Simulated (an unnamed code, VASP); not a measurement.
# AgCl in VASP and in the unnamed code

```xyz
2
Lattice="0.0000 2.7350 2.7350 2.7350 0.0000 2.7350 2.7350 2.7350 0.0000" Properties=species:S:1:pos:R:3 pbc="T T T"
Ag    0.0000    0.0000    0.0000
Cl    2.7350    2.7350    2.7350
```

Alike in both runs: functional PBE0; k mesh 6 × 6 × 6; occupations fermi-dirac, width 0.05 eV; no spin polarisation.

|  | VASP | unnamed code |
| --- | --- | --- |
| version | VASP 6.6.1 | unnamed code |
| potentials or method | VASP PAW PBE potentials, release 64 (Ag, Cl) | unnamed-code PAW |
| plane-wave cutoff (eV) | 520 | 420 |
| valence electrons in the cell | 18 | 26 |
| task | single point | band structure |

```csv
,VASP,unnamed code,unnamed code less VASP
gap on the k mesh at the Fermi level (eV),3.08,3.09,+0.009
least direct gap on the mesh (eV),5.52,5.52,-0.004
pressure (GPa),3.3,3.6,+0.28
```

VASP's potentials hold 18 valence electrons a cell and the unnamed code's 26, so a difference there can come from the potentials and not from the codes.

How long it took:

- unnamed code: 48 s of wall time on 1 NVIDIA H100 GPU, with 2 threads of an AMD EPYC 7R13 (Zen 3).

Each time is that of a single run on a host shared with other jobs, which can slow it. A time includes anything else that the run computed. The unnamed code was a development build.
